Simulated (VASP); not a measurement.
# NaAg (rocksalt type) (Fm-3m) in VASP: notebook

NaAg (rocksalt type) is run at these levels: LDA; tasks: relaxation of cell and atoms, single point.

Everything below comes from runs of VASP 6.6.1. Logs are shortened: lines on timing, memory, paths and dates and some standing lists are left out, and cuts for length are marked.

## Step 1: The cell of the first run

Symmetry: Fm-3m, No. 225, cubic system. The conventional cell has a = 5.885 Å, b = 5.885 Å, c = 5.885 Å, α = 90.00°, β = 90.00°, γ = 90.00°. Na (site symmetry m-3m) has 6 Ag at 2.94 Å within 3.9 Å. Within 3.9 Å of Ag (site symmetry m-3m) lie 6 Na at 2.94 Å.

## Step 2: Relaxation of cell and atoms, LDA

INCAR reads:

```
ALGO = Normal
EDIFF = 1E-7
EDIFFG = -0.005
ENCUT = 500
GGA_COMPAT = False
IBRION = 2
ISIF = 3
ISMEAR = -1
LASPH = True
LCHARG = False
LREAL = False
LWAVE = False
NELM = 120
NELMIN = 4
NSW = 70
PREC = Accurate
SIGMA = 0.05
```

KPOINTS reads:

```
k-points
0
Gamma
  12 12 12
```

POSCAR reads:

```
NaAg
1.0
    0.0000000000      2.9426183348      2.9426183348
    2.9426183348      0.0000000000      2.9426183348
    2.9426183348      2.9426183348      0.0000000000
Na Ag
1 1
Direct
    0.0000000000      0.0000000000      0.0000000000
    0.5000000000      0.5000000000      0.5000000000
```

Potentials or basis: VASP PAW LDA potentials, release 64 (Na_pv, Ag).

Command:

```bash
cat potpaw_LDA.64/Na_pv/POTCAR potpaw_LDA.64/Ag/POTCAR > POTCAR
mpirun -np 1 vasp_std > vasp.out
```

OUTCAR:

```text
EDIFF = 1E-7
   EDIFFG = -0.005
   ENCUT = 500
   IBRION = 2
   ISIF = 3
   ISMEAR = -1
   LASPH = True
   LREAL = False
   NELM = 120
   NELMIN = 4
   NSW = 70
   PREC = Accurate

 ion  position               nearest neighbor table
   1  0.000  0.000  0.000-   2 2.94   2 2.94   2 2.94   2 2.94   2 2.94   2 2.94
   2  0.500  0.500  0.500-   1 2.94   1 2.94   1 2.94   1 2.94   1 2.94   1 2.94

  LATTYP: Found a face centered cubic cell.
 ALAT       =     5.8852366696

  Lattice vectors:

 A1 = (   0.0000000000,   2.9426183348,   2.9426183348)
 A2 = (   2.9426183348,   0.0000000000,   2.9426183348)
 A3 = (   2.9426183348,   2.9426183348,   0.0000000000)

Analysis of symmetry for initial positions (statically):
=====================================================================
 Subroutine PRICEL returns:
 Original cell was already a primitive cell.

 Routine SETGRP: Setting up the symmetry group for a
 face centered cubic supercell.

 Subroutine GETGRP returns: Found 48 space group operations
 (whereof 48 operations were pure point group operations)
 out of a pool of 48 trial point group operations.

The static configuration has the point symmetry O_h .

Analysis of symmetry for dynamics (positions and initial velocities):
=====================================================================
 Subroutine PRICEL returns:
 Original cell was already a primitive cell.

 Routine SETGRP: Setting up the symmetry group for a
 face centered cubic supercell.

 Subroutine GETGRP returns: Found 48 space group operations
 (whereof 48 operations were pure point group operations)
 out of a pool of 48 trial point group operations.

The dynamic configuration has the point symmetry O_h .

 Subroutine INISYM returns: Found 48 space group operations
 (whereof 48 operations are pure point group operations),
 and found     1 'primitive' translations

----------------------------------------------------------------------------------------

                                     Primitive cell

  volume of cell :      50.9603

  direct lattice vectors                    reciprocal lattice vectors
     0.000000000  2.942618335  2.942618335    -0.169916701  0.169916701  0.169916701
     2.942618335  0.000000000  2.942618335     0.169916701 -0.169916701  0.169916701
     2.942618335  2.942618335  0.000000000     0.169916701  0.169916701 -0.169916701

  length of vectors
     4.161490758  4.161490758  4.161490758     0.294304359  0.294304359  0.294304359

  position of ions in fractional coordinates (direct lattice)
     0.000000000  0.000000000  0.000000000
     0.500000000  0.500000000  0.500000000

  ion indices of the primitive-cell ions
   primitive index   ion index
                 1           1
                 2           2

----------------------------------------------------------------------------------------

 KPOINTS: k-points

Automatic generation of k-mesh.
 Grid dimensions read from file:
 generate k-points for:   12   12   12

 Generating k-lattice:

  Cartesian coordinates                     Fractional coordinates (reciprocal lattice)
    -0.014159725  0.014159725  0.014159725     0.083333333  0.000000000  0.000000000
     0.014159725 -0.014159725  0.014159725     0.000000000  0.083333333  0.000000000
     0.014159725  0.014159725 -0.014159725     0.000000000  0.000000000  0.083333333

  Length of vectors
     0.024525363  0.024525363  0.024525363

  Shift w.r.t. Gamma in fractional coordinates (k-lattice)
     0.000000000  0.000000000  0.000000000

 Subroutine IBZKPT returns following result:
 ===========================================

 Found     72 irreducible k-points:

 Following reciprocal coordinates:
            Coordinates               Weight
  0.000000  0.000000  0.000000      1.000000
  0.083333  0.000000  0.000000      8.000000
  0.166667  0.000000  0.000000      8.000000
  0.250000  0.000000  0.000000      8.000000
  0.333333  0.000000  0.000000      8.000000
  0.416667  0.000000  0.000000      8.000000
[... 16 lines left out ...]
  0.500000  0.166667  0.000000     24.000000
 -0.416667  0.166667  0.000000     24.000000
 [... further k-points ...]
   k-points           NKPTS =     72   k-points in BZ     NKDIM =     72   number of bands    NBANDS=     13
   number of dos      NEDOS =    301   number of ions     NIONS =      2
   total plane-waves  NPLWV =  27000
   dimension x,y,z NGX =    30 NGY =   30 NGZ =   30
   dimension x,y,z NGXF=    60 NGYF=   60 NGZF=   60
   ions per type =               1   1
   NGX,Y,Z   is equivalent  to a cutoff of  11.98, 11.98, 11.98 a.u.
   NGXF,Y,Z  is equivalent  to a cutoff of  23.97, 23.97, 23.97 a.u.
 SYSTEM =  unknown system
   PREC   = accura    normal or accurate (medium, high low for compatibility)
   ISTART =      0    job   : 0-new  1-cont  2-samecut
   ICHARG =      2    charge: 1-file 2-atom 10-const
   ISPIN  =      1    spin polarized calculation?
   LNONCOLLINEAR =      F non collinear calculations
   LSORBIT =      F    spin-orbit coupling
   LASPH  =      T    aspherical Exc in radial PAW
   ENCUT  =  500.0 eV  36.75 Ry    6.06 a.u.   7.59  7.59  7.59*2*pi/ulx,y,z
   NELM   =    120;   NELMIN=  4; NELMDL= -5     # of ELM steps
   EDIFF  = 0.1E-06   stopping-criterion for ELM
   LREAL  =      F    real-space projection
   EDIFFG = -.5E-02   stopping-criterion for IOM
   NSW    =     70    number of steps for IOM
   IBRION =      2    ionic relax: 0-MD 1-quasi-New 2-CG
   NFREE  =      1    steps in history (QN), initial steepest desc. (CG)
   ISIF   =      3    stress and relaxation
   ISYM   =      2    0-nonsym 1-usesym 2-fastsym
   POTIM  = 0.5000    time-step for ionic-motion
   TEBEG  =    0.0;   TEEND  =   0.0 temperature during run
   PSTRESS=    0.0 pullay stress
   NELECT =      18.0000    total number of electrons
   NUPDOWN=      -1.0000    fix difference up-down
   EMIN   =  10.00;   EMAX   =-10.00  energy-range for DOS
   EFERMI =   0.00;   METHOD = LEGACY
   ISMEAR =    -1;   SIGMA  =   0.05  broadening in eV -4-tet -1-fermi 0-gaus
   EFERMI_NEDOS =   21; number of points for ismear=-14 and -15
   IALGO  =     38    algorithm
   IMIX   =      4    mixing-type and parameters
     AMIX     =   0.40;   BMIX     =  1.00
     AMIX_MAG =   1.60;   BMIX_MAG =  1.00
  volume/ion in A,a.u.               =      25.48       171.95
  Fermi-wavevector in a.u.,A,eV,Ry     =   1.157235  2.186858 18.220839  1.339194
  Thomas-Fermi vector in A             =   2.293849
   LORBIT       =      0    0 simple, 1 ext, 2 COOP (PROOUT), +10 PAW based schemes
   GGA     = CA    functional components
   LHFCALC =     F    Hartree Fock is set to
   AEXX    =    0.0000 exact exchange contribution
   IVDW    =     0    specifies the selected vdW correction
   LEPSILON=     F    determine dielectric tensor
   LRPA    =     F    only Hartree local field effects (RPA)
 conjugate gradient relaxation of ions
 non-spin polarized calculation
  energy-cutoff  :      500.00
  volume of cell :       50.96
 maximum number of plane-waves:      1308
   NGX = 15   NGY = 15   NGZ = 15

--------------------------------------- Ionic step        1  -------------------------------------------

 number of electron      18.0000003 magnetization

 Free energy of the ion-electron system (eV)
  ---------------------------------------------------
  ext. energy  EPLUGINS =         0.00000000
  ---------------------------------------------------
  free energy    TOTEN  =        -4.44407899 eV

  energy without entropy =       -4.43920620  energy(sigma->0) =       -4.44164259

------------------------ aborting loop because EDIFF is reached ----------------------------------------

  FORCE on cell =-STRESS in cart. coord.  units (eV):
  Direction    XX          YY          ZZ          XY          YZ          ZX
  --------------------------------------------------------------------------------------
  -------------------------------------------------------------------------------------
  Total       -0.3350353     -0.3350353     -0.3350353      0.0000000     -0.0000000      0.0000000
  in kB      -10.5334196    -10.5334196    -10.5334196      0.0000000     -0.0000000      0.0000000
  external PRESSURE =     -10.5334196 kB  Pullay stress =       0.0000000 kB

 VOLUME and BASIS-vectors are now :
 -----------------------------------------------------------------------------
  energy-cutoff  :      500.00
  volume of cell :       50.96
      direct lattice vectors                 reciprocal lattice vectors
     0.000000000  2.942618335  2.942618335    -0.169916701  0.169916701  0.169916701
     2.942618335  0.000000000  2.942618335     0.169916701 -0.169916701  0.169916701
     2.942618335  2.942618335  0.000000000     0.169916701  0.169916701 -0.169916701
[... 73 lines left out ...]
 POSITION                                       TOTAL-FORCE (eV/Angst)
 -----------------------------------------------------------------------------------
      0.00000      0.00000      0.00000         0.000000      0.000000     -0.000000
      2.88595      2.88595      2.88595        -0.000000     -0.000000      0.000000
 -----------------------------------------------------------------------------------
    total drift:                                0.000000      0.000000      0.000000

  FREE ENERGIE OF THE ION-ELECTRON SYSTEM (eV)
  ---------------------------------------------------
  free  energy   TOTEN  =        -4.4546697626 eV

  energy  without entropy=       -4.4503326490  energy(sigma->0) =       -4.45250121

--------------------------------------- Ionic step        4  -------------------------------------------

 number of electron      17.9999998 magnetization

 Free energy of the ion-electron system (eV)
  ---------------------------------------------------
  ext. energy  EPLUGINS =         0.00000000
  ---------------------------------------------------
  free energy    TOTEN  =        -4.45469542 eV

  energy without entropy =       -4.45040278  energy(sigma->0) =       -4.45254910

 E-fermi :   2.5284     XC(G=0):  -9.3142

 val. band max:        2.5244414859   @ k =   0.5000   0.5000   0.0000
 cond. band min:       2.5585464527   @ k =  -0.4167   0.5000   0.0833
 fundamental gap:      0.0341049668
 Fermi energy:         2.5283827683

 k-point     1 :       0.0000    0.0000    0.0000
  band No.  band energies     occupation
      1     -21.1563      2.00000
      2     -21.1563      2.00000
      3     -21.1563      2.00000
      4      -2.1606      2.00000
      5      -1.5119      2.00000
      6      -1.5119      2.00000
      7      -1.5119      2.00000
      8      -1.4621      2.00000
      9      -1.4621      2.00000
     10      10.8960      0.00000
     11      10.8960      0.00000
     12      10.8960      0.00000
     13      12.5287      0.00000

 k-point     2 :       0.0833    0.0000    0.0000
  band No.  band energies     occupation
      1     -21.1576      2.00000
      2     -21.1566      2.00000
      3     -21.1566      2.00000
      4      -2.0601      2.00000
      5      -1.5146      2.00000
      6      -1.5019      2.00000
      7      -1.5019      2.00000
      8      -1.4595      2.00000
      9      -1.4595      2.00000
     10       9.8414      0.00000
     11      10.6968      0.00000
[... 339 lines left out ...]
 k-point    24 :      -0.4167    0.1667    0.0000
  band No.  band energies     occupation
      1     -21.1738      2.00000
      2     -21.1632      2.00000
      3     -21.1613      2.00000
      4      -1.6504      2.00000
      5      -1.5724      2.00000
      6      -1.4901      2.00000
      7      -1.3267      2.00000
      8      -1.2403      2.00000
      9       1.4776      2.00000
     10       2.7194      0.04292
     11       7.0180      0.00000
     12       8.6265      0.00000
     13      11.2072      0.00000

 [... further k-points ...]

------------------------ aborting loop because EDIFF is reached ----------------------------------------

  FORCE on cell =-STRESS in cart. coord.  units (eV):
  Direction    XX          YY          ZZ          XY          YZ          ZX
  --------------------------------------------------------------------------------------
  -------------------------------------------------------------------------------------
  Total        0.0013401      0.0013401      0.0013401      0.0000000      0.0000000      0.0000000
  in kB        0.0448118      0.0448118      0.0448118      0.0000000      0.0000000      0.0000000
  external PRESSURE =       0.0448118 kB  Pullay stress =       0.0000000 kB

 VOLUME and BASIS-vectors are now :
 -----------------------------------------------------------------------------
  energy-cutoff  :      500.00
  volume of cell :       47.91
      direct lattice vectors                 reciprocal lattice vectors
    -0.000000000  2.882783268  2.882783268    -0.173443493  0.173443493  0.173443493
     2.882783268 -0.000000000  2.882783268     0.173443493 -0.173443493  0.173443493
     2.882783268  2.882783268 -0.000000000     0.173443493  0.173443493 -0.173443493

 POSITION                                       TOTAL-FORCE (eV/Angst)
 -----------------------------------------------------------------------------------
      2.88278      2.88278     -0.00000        -0.000000      0.000000      0.000000
      2.88278      2.88278      2.88278         0.000000     -0.000000     -0.000000
 -----------------------------------------------------------------------------------
    total drift:                                0.000000      0.000000      0.000000

  FREE ENERGIE OF THE ION-ELECTRON SYSTEM (eV)
  ---------------------------------------------------
  free  energy   TOTEN  =        -4.4546954181 eV

  energy  without entropy=       -4.4504027832  energy(sigma->0) =       -4.45254910

 reached required accuracy - stopping structural energy minimisation
```

Wall time 2.1 min (1 thread of Intel Xeon (Emerald Rapids), shared host); peak memory 0.19 GiB.

Results:

- Free energy: -4.4547 eV
- Relaxed volume: 23.96 Å³/atom
- Relaxed cell: a = 4.077 Å, b = 4.077 Å, c = 4.077 Å, α = 60.00°, β = 60.00°, γ = 60.00°
- Space group after relaxing (to 0.1 Å): Fm-3m (No. 225)
- Energy gained by relaxing: 5.3 meV/atom
- Ionic steps: 4
- Pressure after relaxing: 0.0 GPa
- Band gap on the k mesh: zero (bands 9 and 10 overlap by 0.60 eV)

The path:
```tsv
step	energy change (eV)	largest force (eV/Å)	pressure (GPa)	volume (Å³)
1	0.0000	0.0000	-1.05	50.96
2	-0.0067	0.0000	-0.68	49.73
3	-0.0106	0.0000	-0.06	48.07
4	-0.0106	0.0000	0.00	47.91
```

Final structure:
```xyz
2
Lattice="0.0000 2.8828 2.8828 2.8828 0.0000 2.8828 2.8828 2.8828 0.0000" Properties=species:S:1:pos:R:3 pbc="T T T"
Na    2.8828    2.8828    0.0000
Ag    2.8828    2.8828    2.8828
```

[end of part 1 of 2]

The gap in the log of VASP goes by the Fermi energy; the results here count the filled bands.